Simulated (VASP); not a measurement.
# MgTe (F-43m) in VASP: elastic constants with r2SCAN

Aim: the elastic constants of MgTe with r2SCAN.

Everything below comes from runs of VASP 6.6.1. Logs are shortened: lines on timing, memory, paths and dates and some standing lists are left out, and cuts for length are marked.

## (1) The cell of the first run

Symmetry: F-43m, No. 216, cubic system. The conventional cell has a = 6.412 Å, b = 6.412 Å, c = 6.412 Å, α = 90.00°, β = 90.00°, γ = 90.00°. Within 3.7 Å of Mg (site symmetry -43m) lie 4 Te at 2.78 Å. Te (site symmetry -43m) has 4 Mg at 2.78 Å within 3.7 Å.

## (2) Elastic constants, r2SCAN

Input file INCAR:

```
SYSTEM = MgTe
PREC = Accurate
ENCUT = 660
EDIFF = 1E-8
ISMEAR = 0
SIGMA = 0.01
LREAL = .FALSE.
LASPH = .TRUE.
NELM = 120
ALGO = Normal
ISIF = 3
LWAVE = .FALSE.
LCHARG = .FALSE.
METAGGA = R2SCAN
LMIXTAU = .TRUE.
IBRION = 6
NFREE = 2
POTIM = 0.015
NSW = 1
GGA_COMPAT = .FALSE.
KPAR = 4
```

Input file KPOINTS:

```
regular mesh
0
G
  8 8 8
  0 0 0
```

Input file POSCAR:

```
MgTe
1.0
    0.0000000000      3.2059632427      3.2059632427
    3.2059632427      0.0000000000      3.2059632427
    3.2059632427      3.2059632427      0.0000000000
Mg Te
1 1
Direct
    0.0000000000      0.0000000000      0.0000000000
    0.2500000000      0.2500000000      0.2500000000
```

Potentials or basis: VASP PAW PBE potentials, release 64 (Mg, Te).

Command:

```sh
$ cat potpaw_PBE.64/Mg/POTCAR potpaw_PBE.64/Te/POTCAR > POTCAR
$ mpirun -np 4 vasp_std > vasp.out
```

OUTCAR:

```text
SYSTEM = MgTe
   PREC = Accurate
   ENCUT = 660
   EDIFF = 1E-8
   ISMEAR = 0
   LREAL = .FALSE.
   LASPH = .TRUE.
   NELM = 120
   ISIF = 3
   METAGGA = R2SCAN
   IBRION = 6
   NFREE = 2
   POTIM = 0.015
   NSW = 1

 ion  position               nearest neighbor table
   1  0.000  0.000  0.000-   2 2.78   2 2.78   2 2.78   2 2.78
   2  0.250  0.250  0.250-   1 2.78   1 2.78   1 2.78   1 2.78

  LATTYP: Found a face centered cubic cell.
 ALAT       =     6.4119264854

  Lattice vectors:

 A1 = (   0.0000000000,   3.2059632427,   3.2059632427)
 A2 = (   3.2059632427,   0.0000000000,   3.2059632427)
 A3 = (   3.2059632427,   3.2059632427,   0.0000000000)

Analysis of symmetry for initial positions (statically):
=====================================================================
 Subroutine PRICEL returns:
 Original cell was already a primitive cell.

 Routine SETGRP: Setting up the symmetry group for a
 face centered cubic supercell.

 Subroutine GETGRP returns: Found 24 space group operations
 (whereof 24 operations were pure point group operations)
 out of a pool of 48 trial point group operations.

The static configuration has the point symmetry T_d .

Analysis of symmetry for dynamics (positions and initial velocities):
=====================================================================
 Subroutine PRICEL returns:
 Original cell was already a primitive cell.

 Routine SETGRP: Setting up the symmetry group for a
 face centered cubic supercell.

 Subroutine GETGRP returns: Found 24 space group operations
 (whereof 24 operations were pure point group operations)
 out of a pool of 48 trial point group operations.

The dynamic configuration has the point symmetry T_d .

 Subroutine INISYM returns: Found 24 space group operations
 (whereof 24 operations are pure point group operations),
 and found     1 'primitive' translations

----------------------------------------------------------------------------------------

                                     Primitive cell

  volume of cell :      65.9031

  direct lattice vectors                    reciprocal lattice vectors
     0.000000000  3.205963243  3.205963243    -0.155959368  0.155959368  0.155959368
     3.205963243  0.000000000  3.205963243     0.155959368 -0.155959368  0.155959368
     3.205963243  3.205963243  0.000000000     0.155959368  0.155959368 -0.155959368

  length of vectors
     4.533916698  4.533916698  4.533916698     0.270129549  0.270129549  0.270129549

  position of ions in fractional coordinates (direct lattice)
     0.000000000  0.000000000  0.000000000
     0.250000000  0.250000000  0.250000000

  ion indices of the primitive-cell ions
   primitive index   ion index
                 1           1
                 2           2

----------------------------------------------------------------------------------------

 KPOINTS: regular mesh

Automatic generation of k-mesh.
 Grid dimensions read from file:
 generate k-points for:    8    8    8

 Generating k-lattice:

  Cartesian coordinates                     Fractional coordinates (reciprocal lattice)
    -0.019494921  0.019494921  0.019494921     0.125000000  0.000000000  0.000000000
     0.019494921 -0.019494921  0.019494921     0.000000000  0.125000000  0.000000000
[... 107 lines left out ...]

  energy without entropy =      -31.67605418  energy(sigma->0) =      -31.67605418

------------------------ aborting loop because EDIFF is reached ----------------------------------------

  FORCE on cell =-STRESS in cart. coord.  units (eV):
  Direction    XX          YY          ZZ          XY          YZ          ZX
  --------------------------------------------------------------------------------------
  -------------------------------------------------------------------------------------
  Total        0.3686703      0.3686703      0.3686703      0.0000000     -0.0000000      0.0000000
  in kB        8.9627885      8.9627885      8.9627885      0.0000000     -0.0000000      0.0000000
  external PRESSURE =       8.9627885 kB  Pullay stress =       0.0000000 kB
[... 89 lines left out ...]
  FREE ENERGIE OF THE ION-ELECTRON SYSTEM (eV)
  ---------------------------------------------------
  free  energy   TOTEN  =       -31.6681343619 eV

  energy  without entropy=      -31.6681343619  energy(sigma->0) =      -31.66813436

[... ionic steps 4 to 14 ...]

--------------------------------------- Ionic step       15  -------------------------------------------

 number of electron       8.0000000 magnetization

------------------------ aborting loop because EDIFF is reached ----------------------------------------
[... 67 lines left out ...]
--------------------------------------- Ionic step       17  -------------------------------------------

 number of electron       8.0000000 magnetization

 Free energy of the ion-electron system (eV)
  ---------------------------------------------------
  ext. energy  EPLUGINS =         0.00000000
  ---------------------------------------------------
  free energy    TOTEN  =       -31.67553850 eV

  energy without entropy =      -31.67553850  energy(sigma->0) =      -31.67553850

 E-fermi :   1.9004     XC(G=0):  -8.2812

 val. band max:        1.8146637772   @ k =   0.0000   0.0000   0.0000
 cond. band min:       4.9818789134   @ k =   0.0000   0.5000   0.5000
 fundamental gap:      3.1672151362
 Fermi energy:         1.9003806666

 k-point     1 :       0.0000    0.0000    0.0000
  band No.  band energies     occupation
      1      -8.7872      2.00000
      2       1.7768      2.00000
      3       1.7960      2.00000
      4       1.8147      2.00000
      5       5.0079      0.00000
      6       7.8078      0.00000
      7       7.8134      0.00000
      8       7.8194      0.00000
[... 243 lines left out ...]
 k-point    24 :      -0.3750    0.2500    0.1250
  band No.  band energies     occupation
      1      -8.0172      2.00000
      2      -1.2508      2.00000
      3       0.2861      2.00000
      4       0.9981      2.00000
      5       6.6948      0.00000
      6       7.1868      0.00000
      7       9.1222      0.00000
      8       9.6445      0.00000

 [... further k-points ...]

------------------------ aborting loop because EDIFF is reached ----------------------------------------

  FORCE on cell =-STRESS in cart. coord.  units (eV):
  Direction    XX          YY          ZZ          XY          YZ          ZX
  --------------------------------------------------------------------------------------
  -------------------------------------------------------------------------------------
  Total        0.3686340      0.3703292      0.3703292      0.0000000      0.0868983      0.0000000
  in kB        8.9619045      9.0031175      9.0031175      0.0000000      2.1125950      0.0000000
  external PRESSURE =       8.9893798 kB  Pullay stress =       0.0000000 kB
[... 17 lines left out ...]
  FREE ENERGIE OF THE ION-ELECTRON SYSTEM (eV)
  ---------------------------------------------------
  free  energy   TOTEN  =       -31.6755385019 eV

  energy  without entropy=      -31.6755385019  energy(sigma->0) =      -31.67553850

 INTERNAL STRAIN TENSORS FROM STRAINED CELLS
 ============================================

 INTERNAL STRAIN TENSOR FOR ION    1 for displacements in x,y,z  (eV/Angst):
          X           Y           Z          XY          YZ          ZX
  --------------------------------------------------------------------------------
  x    -0.00000    -0.00000    -0.00000     0.00000     5.78350     0.00000
  y     0.00000    -0.00000    -0.00000     0.00000     0.00000     5.78343
  z     0.00000     0.00000    -0.00000     5.78345    -0.00000    -0.00000

 INTERNAL STRAIN TENSORS FROM DISPLACED ATOMS
 ============================================

 INTERNAL STRAIN TENSOR FOR ION    1 for displacements in x,y,z  (eV/Angst):
          X           Y           Z          XY          YZ          ZX
  --------------------------------------------------------------------------------
  x     0.00000     0.00000     0.00000     0.00000     5.76106     0.00000
  y    -0.00000    -0.00000    -0.00000     0.00000     0.00000     5.76106
  z     0.00000     0.00000     0.00000     5.76106     0.00000     0.00000

 INTERNAL STRAIN TENSOR FOR ION    2 for displacements in x,y,z  (eV/Angst):
          X           Y           Z          XY          YZ          ZX
  --------------------------------------------------------------------------------
  x     0.00000     0.00000     0.00000     0.00000    -5.79064     0.00000
  y     0.00000     0.00000     0.00000     0.00000     0.00000    -5.79064
  z     0.00000     0.00000     0.00000    -5.79064     0.00000     0.00000

 Eigenvectors and eigenvalues of the dynamical matrix
 ----------------------------------------------------

   1 f  =    7.390336 THz    46.434851 2PiTHz  246.515078 cm-1    30.563961 meV
             X         Y         Z           dx          dy          dz
      0.000000  0.000000  0.000000    -0.915509    0.000000    0.000000
      1.602982  1.602982  1.602982     0.402297    0.000000    0.000000
[... 21 lines left out ...]
   6 f/i=    0.018521 THz     0.116370 2PiTHz    0.617790 cm-1     0.076596 meV
             X         Y         Z           dx          dy          dz
      0.000000  0.000000  0.000000     0.000000    0.312731    0.253066
      1.602982  1.602982  1.602982     0.000000    0.711682    0.575904

--------------------------------------------------------------------------------------------------------

 ELASTIC MODULI CONTR FROM IONIC RELAXATION (kBar)
 Direction    XX          YY          ZZ          XY          YZ          ZX
 --------------------------------------------------------------------------------
 XX          -0.0000      0.0000      0.0000     -0.0000      0.0000      0.0000
 YY           0.0000     -0.0000     -0.0000     -0.0000     -0.0000      0.0000
 ZZ           0.0000     -0.0000     -0.0000      0.0000     -0.0000      0.0000
 XY          -0.0000     -0.0000      0.0000   -176.9383     -0.0000      0.0000
 YZ           0.0000     -0.0000     -0.0000     -0.0000   -176.9383      0.0000
 ZX           0.0000      0.0000      0.0000      0.0000      0.0000   -176.9383
 --------------------------------------------------------------------------------

 TOTAL ELASTIC MODULI (kBar)
 Direction    XX          YY          ZZ          XY          YZ          ZX
 --------------------------------------------------------------------------------
 XX         511.5174    354.6569    354.6569      0.0000      0.0000     -0.0000
 YY         354.6569    511.5174    354.6569      0.0000     -0.0000      0.0000
 ZZ         354.6569    354.6569    511.5174      0.0000     -0.0000      0.0000
 XY           0.0000      0.0000      0.0000    192.5877     -0.0000      0.0000
 YZ           0.0000     -0.0000     -0.0000     -0.0000    192.5877      0.0000
 ZX          -0.0000      0.0000      0.0000      0.0000      0.0000    192.5877
 --------------------------------------------------------------------------------
```

Run time: 24 min. Hardware: 4 MPI ranks of Intel Xeon Platinum 8259CL at 2.50GHz (Skylake/Cascade Lake), shared host; peak memory 0.44 GiB.

Results:

- Elastic constants C11, C12, C44: 52, 36, 19 GPa
- Voigt bulk modulus: 42 GPa
- Highest phonon frequency at Γ, LO-TO splitting left out: 247 cm⁻¹

Phonon frequencies in cm⁻¹ (negative: imaginary):
```tsv
q point	frequencies
(0.000, 0.000, 0.000)	-1 -1 -1 247 247 247
```

Elastic tensor in Voigt notation (GPa, in the Cartesian axes of the cell as first typed):
```
52 36 36  0  0  0
36 52 36  0  0  0
36 36 52  0  0  0
 0  0  0 19  0  0
 0  0  0  0 19  0
 0  0  0  0  0 19
```

Clamped-ion elastic tensor (GPa):
```
52 36 36  0  0  0
36 52 36  0  0  0
36 36 52  0  0  0
 0  0  0 37  0  0
 0  0  0  0 37  0
 0  0  0  0  0 37
```

On the elastic constants: the cell is under a pressure of 0.90 GPa, the mean of the first three numbers on the first "in kB" line of OUTCAR. With IBRION = 6, VASP's tables follow a convention in which the nine constants of the upper-left block (C11, C12, …, C33) lack the cell's pressure, while stability, moduli and sound speeds follow from the slopes of stress against strain, which include it. So 0.90 GPa was added to those nine, and the others, such as C44, are unchanged. That makes C11 52 GPa in place of 51, and the Voigt bulk modulus 42 GPa in place of 41. The table in the OUTCAR excerpt is as VASP printed it.

Caveat: the PAW data sets were made with another functional, which shifts forces and pressure a little; spin-orbit coupling is left out, which moves the levels of the heavy elements.
